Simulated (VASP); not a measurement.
A run of VASP 6.6.1 is set up as follows.

POSCAR

```
BP
1.0
    0.0000000000      2.2690000000      2.2690000000
    2.2690000000      0.0000000000      2.2690000000
    2.2690000000      2.2690000000      0.0000000000
B P
1 1
Direct
    0.0000000000      0.0000000000      0.0000000000
    0.2500000000      0.2500000000      0.2500000000
```

INCAR.step1

```
ALGO = Normal
EDIFF = 1E-5
ENCUT = 420
GGA = PE
GGA_COMPAT = False
ISIF = 2
ISMEAR = 0
LASPH = True
LCHARG = False
LREAL = False
LWAVE = True
NBANDS = 11
NELM = 120
PREC = Accurate
SIGMA = 0.01
```

INCAR.step2

```
AEXX = 0.15
ALGO = Normal
EDIFF = 1E-6
ENCUT = 420
GGA = PE
GGA_COMPAT = False
HFSCREEN = 0.20786987370883472
ISIF = 2
ISMEAR = 0
ISTART = 1
LASPH = True
LCHARG = False
LHFCALC = True
LREAL = False
LWAVE = False
NBANDS = 11
NELM = 120
PREC = Accurate
PRECFOCK = Normal
SIGMA = 0.01
```

KPOINTS

```
k-points
0
Gamma
  4 4 4
```

Potentials or basis: VASP PAW PBE potentials, release 64 (B, P).

Launch:

```bash
$ cat potpaw_PBE.64/B/POTCAR potpaw_PBE.64/P/POTCAR > POTCAR
$ cp INCAR.step1 INCAR
$ mpirun -np 1 vasp_std > vasp.out
$ cp INCAR.step2 INCAR
$ mpirun -np 1 vasp_std > vasp.out
```

(1) Estimate the band gap on the k mesh.

(2) Predict the pressure.

## Answers

(1) 1.78 eV (least direct gap 3.96 eV).

(2) 0.2 GPa.

Caveat: the k points lie up to 0.60 Å⁻¹ apart; the PAW data sets were made with another functional, which shifts forces and pressure a little.

Timing: the VASP run behind this (2 atoms in its input) took 53 s of wall time on one MPI rank of Intel Xeon 8481C. The host was shared with other jobs.
